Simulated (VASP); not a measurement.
System: WS2, a slab with vacuum.

```
W S
1.0
     3.18321    0.00000    0.00000
    -1.59160    2.75674    0.00000
     0.00000    0.00000   23.66876
W S
2 4
Direct
  0.33333 0.66667 0.63732
  0.66667 0.33333 0.36268
  0.33333 0.66667 0.29682
  0.66667 0.33333 0.57144
  0.33333 0.66667 0.42856
  0.66667 0.33333 0.70318
```

Program: VASP 6.6.1. Alike in all runs: task single point; level PBEsol; potentials or basis VASP PAW PBE potentials, release 64 (W_sv, S); no spin polarisation; cell as given; cutoff (eV) 500; smearing fermi-dirac 0.1 eV.

Q: Order these runs on this cell by their band gap on the k mesh, lowest first.
A. k mesh 8 × 8 × 1
B. k mesh 3 × 3 × 1
C. k mesh 4 × 4 × 1

A: B (1.51 eV), A (1.71 eV), C (1.87 eV).

Caveats: some runs use coarse meshes; there is no dipole correction, which matters where the two faces differ; spin-orbit coupling is left out, which moves the levels of the heavy elements.

A k mesh can miss the band edges, odd and even meshes differently.

Timing: 3 timed runs behind this (PBEsol single point; inputs of 6 atoms) took 46 s to 1.7 min of wall time each, on one MPI rank of Intel Xeon (Emerald Rapids) or Intel Xeon 8481C. Launch command: `mpirun -np 1 vasp_std > vasp.out`. The hosts were shared, so the times are rough.
